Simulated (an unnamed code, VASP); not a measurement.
## Two plane-wave programs on Ga2O3

```
Ga O
1.0
     2.59194    1.49646    4.31398
    -2.59194    1.49646    4.31398
     0.00000   -2.99292    4.31398
Ga O
4 6
Direct
  0.35587 0.35587 0.35587
  0.14413 0.14413 0.14413
  0.64413 0.64413 0.64413
  0.85587 0.85587 0.85587
  0.55317 0.94683 0.25000
  0.25000 0.55317 0.94683
  0.94683 0.25000 0.55317
  0.44683 0.05317 0.75000
  0.75000 0.44683 0.05317
  0.05317 0.75000 0.44683
```

Change from the starting cell: strain +0.025 along x and y, -0.050 along z, atoms carried along.

Alike in both runs: task single point; functional PBE; k mesh 6 × 6 × 6; occupations gaussian, width 0.05 eV; no spin polarisation.

|  | VASP | unnamed code |
| --- | --- | --- |
| version | VASP 6.6.1 | unnamed code |
| potentials or method | VASP PAW PBE potentials, release 64 (Ga_d, O) | scalar-relativistic, plane waves, PAW |
| plane-wave cutoff (eV) | 520 | 420 |
| valence electrons in the cell | 88 | 88 |

|  | VASP | unnamed code | unnamed code less VASP |
| --- | --- | --- | --- |
| gap on the k mesh at the Fermi level (eV) | 2.15 | 2.16 | +0.010 |
| least direct gap on the mesh (eV) | 2.25 | 2.26 | +0.010 |
| pressure (GPa) | 0.3 | -0.6 | -0.93 |
| traceless stress, the component that is largest in VASP (GPa) | 12.51 | 12.65 | +0.136 |
| rms of the force components (eV/Å) | 0.171 | 0.163 | -0.0088 |

Atom by atom the forces differ by 0.009 eV/Å (rms over components).

Cost of the runs:

|  | VASP | unnamed code |
| --- | --- | --- |
| wall time | not given | 7.1 s |
| run on | 1 core | 2 threads |
| processor | Intel Xeon Platinum 8259CL (Skylake/Cascade Lake) | Arm Neoverse V1 |
| launch command | `mpirun -np 1 vasp_std > vasp.out` | `dft run input.yaml --threads 2 --pin off --max-ram 5120MiB --backend cpu --events-out ev --progress --plain --runs-dir out` |

Each run was timed once on a host shared with other jobs, which can slow it. A time includes anything else that the run computed. The unnamed code was a development build. These times show the scale of the cost.
